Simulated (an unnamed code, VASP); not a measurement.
## One calculation of TeW, two programs

The input INCAR:

```
SYSTEM = TeW
  ALGO = Normal
  EDIFF = 1E-7
  EDIFFG = -0.04
  ENCUT = 500
  GGA = PE
  GGA_COMPAT = .False.
  IBRION = 2
  ISIF = 3
  ISMEAR = 0
  LASPH = .True.
  LCHARG = .False.
  LREAL = .False.
  LWAVE = .False.
  NELM = 120
  NELMIN = 4
  NSW = 90
  PREC = Accurate
  SIGMA = 0.1
```

KPOINTS

```
k-points
0
Gamma
  6 6 6
  0 0 0
```

The input POSCAR:

```
TeW
1.0
    3.6894741472      0.0000000000      0.0000000000
    0.0000000000      3.6894741472      0.0000000000
    0.0000000000      0.0000000000      3.6894741472
Te W
1 1
Direct
    0.0000000000      0.0000000000      0.0000000000
    0.5000000000      0.5000000000      0.5000000000
```

Input for the unnamed code:

```yaml
crystal:
  lattice:
    - [3.6894741472, 0.0, 0.0]
    - [0.0, 3.6894741472, 0.0]
    - [0.0, 0.0, 3.6894741472]
  atoms:
    - { symbol: Te, position: [0.0, 0.0, 0.0] }
    - { symbol: W, position: [0.5, 0.5, 0.5] }
basis:
  ecutwfc: 420
kpoints:
  mp_grid: { grid: [6, 6, 6] }
hamiltonian:
  xc: pbe
scf:
  occupations: { method: gaussian, width: 0.1 }
  lower_state_search: "off"
output:
  forces: true
  stress: true
  eigenvalues: true
relax:
  adjacent_minimum: "off"
  f_tol: 0.04
  max_steps: 70
  cell: { stress_tol: 0.4 }
```

Alike in both runs: task relaxation of cell and atoms; functional PBE; k mesh 6 × 6 × 6; occupations gaussian, width 0.1 eV; no spin polarisation.

|  | VASP | unnamed code |
| --- | --- | --- |
| version | VASP 6.6.1 | unnamed code |
| potentials or method | VASP PAW PBE potentials, release 64 (Te, W_sv), cutoff 500 eV | scalar-relativistic, plane waves, PAW |
| valence electrons in the cell | 20 | 30 |

VASP gave:

```
gap on the k mesh at the Fermi level, each at its own relaxed structure (eV) : none
relaxed volume (Å³/atom)                                                     : 18.61
relaxed cell length with the largest relative difference (Å)                 : 3.339
```

Question: What did the unnamed code give for the same quantities?

Answer: gap on the k mesh at the Fermi level, each at its own relaxed structure (eV): none; relaxed volume (Å³/atom): 18.63; relaxed cell length with the largest relative difference (Å): 3.340.

A gap of «none» marks a metal or a gap that the smearing closes. VASP's potentials hold 20 valence electrons a cell and the unnamed code's 30, so a difference there can come from the potentials and not from the codes.

Neither program's run includes spin-orbit coupling. Noted on VASP's run: the volume moved by over 15 %.

Time and hardware:

- unnamed code: 6.6 s of wall time on 1 thread of an Intel Xeon Platinum 8488C (Sapphire Rapids), started by `dft run input.yaml --threads 1 --pin off --max-ram 2560MiB --backend cpu --events-out ev --progress --plain --runs-dir out`.

Each time is that of a single run on a shared host, so it is rough. The unnamed code's time covers its whole relaxation, of 5 steps. The unnamed code was a development build. These times show the scale of the cost.
